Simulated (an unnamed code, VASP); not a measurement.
**One calculation of Bi2Se3, two programs**

INCAR

```
SYSTEM = Bi2Se3
PREC = Accurate
ENCUT = 520
EDIFF = 1E-7
ISMEAR = -1
SIGMA = 0.02
LREAL = .FALSE.
LASPH = .TRUE.
NELM = 80
ALGO = Normal
ISIF = 2
LWAVE = .FALSE.
LCHARG = .FALSE.
GGA = PE
NBANDS = 32
```

File KPOINTS:

```
Automatic mesh
0
G
  8 8 8
  0 0 0
```

POSCAR

```
Bi2Se3
1.0
    1.9883362263      1.1479664555      9.3641435680
   -1.9883362263      1.1479664555      9.3641435680
    0.0000000000     -2.2959329110      9.3641435680
Bi Se
2 3
Direct
    0.4016586861      0.4016586861      0.4016586861
    0.5983413139      0.5983413139      0.5983413139
    0.2080085987      0.2080085987      0.2080085987
    0.7919914013      0.7919914013      0.7919914013
    0.0000000000      0.0000000000      0.0000000000
```

Input for the unnamed code:

```yaml
crystal:
  lattice:
    - [1.9883362263, 1.1479664555, 9.364143568]
    - [-1.9883362263, 1.1479664555, 9.364143568]
    - [0.0, -2.295932911, 9.364143568]
  atoms:
    - { symbol: Bi, position: [0.4016586861, 0.4016586861, 0.4016586861] }
    - { symbol: Bi, position: [0.5983413139, 0.5983413139, 0.5983413139] }
    - { symbol: Se, position: [0.2080085987, 0.2080085987, 0.2080085987] }
    - { symbol: Se, position: [0.7919914013, 0.7919914013, 0.7919914013] }
    - { symbol: Se, position: [0.0, 0.0, 0.0] }
kpoints:
  mp_grid: { grid: [8, 8, 8] }
  band_path:
    path:
      - [0.0, 0.0, 0.0]
      - [0.5, 0.5, 0.5]
      - [0.8233141803, 0.1766858197, 0.5]
      - [0.5, -0.1766858197, 0.1766858197]
      - [0.5, 0.0, 0.0]
      - [0.3383429098, -0.3383429098, 0.0]
      - [0.6616570902, 0.0, 0.3383429098]
      - [0.5, 0.0, 0.5]
    npoints: 1
hamiltonian:
  xc: pbe
scf:
  occupations: { method: fermi_dirac, width: 0.02 }
  n_extra_bands: 5
output:
  forces: true
  stress: true
  eigenvalues: true
  write_density: true
  write_potential: true
  elf: true
  volumetric_format: npy
```

Change from the starting cell: hydrostatic strain -4.0%.

Alike in both runs: task single point; functional PBE; k mesh 8 × 8 × 8; occupations fermi-dirac, width 0.02 eV; no spin polarisation.

|  | VASP | unnamed code |
| --- | --- | --- |
| version | VASP 6.6.1 | unnamed code |
| potentials or method | VASP PAW PBE potentials, release 64 (Bi_d, Se) | plane waves, PAW |
| plane-wave cutoff (eV) | 520 | 420 |
| valence electrons in the cell | 48 | 78 |

```csv
,VASP,unnamed code,unnamed code less VASP
pressure (GPa),8.9,8.9,-0.04
"traceless stress, the component that is largest in VASP (GPa)",-1.08,-1.08,-0.005
rms of the force components (eV/Å),0.120,0.113,-0.0074
```

Atom by atom the forces differ by 0.008 eV/Å (rms over components). The functional is the same, so the differences come from potentials, cutoffs and numerics. VASP's potentials hold 48 valence electrons a cell and the unnamed code's 78, so a difference there can come from the potentials and not from the codes.

Neither program's run includes spin-orbit coupling.

Cost of the runs:

|  | unnamed code | VASP |
| --- | --- | --- |
| wall time | 9.2 s | not given |
| run on | 2 threads | 1 core |
| processor | AMD EPYC 7R13 (Zen 3) | Intel Xeon Platinum 8488C (Sapphire Rapids) |
| launch command | `dft run input.yaml --threads 2 --pin off --max-ram 20275MiB --backend cpu --events-out ev --progress --plain --runs-dir out` | `mpirun -np 1 vasp_std > vasp.out` |

Each time is that of a single run on a host shared with other jobs, which can slow it. A time includes anything else that the run computed. The unnamed code was a development build.
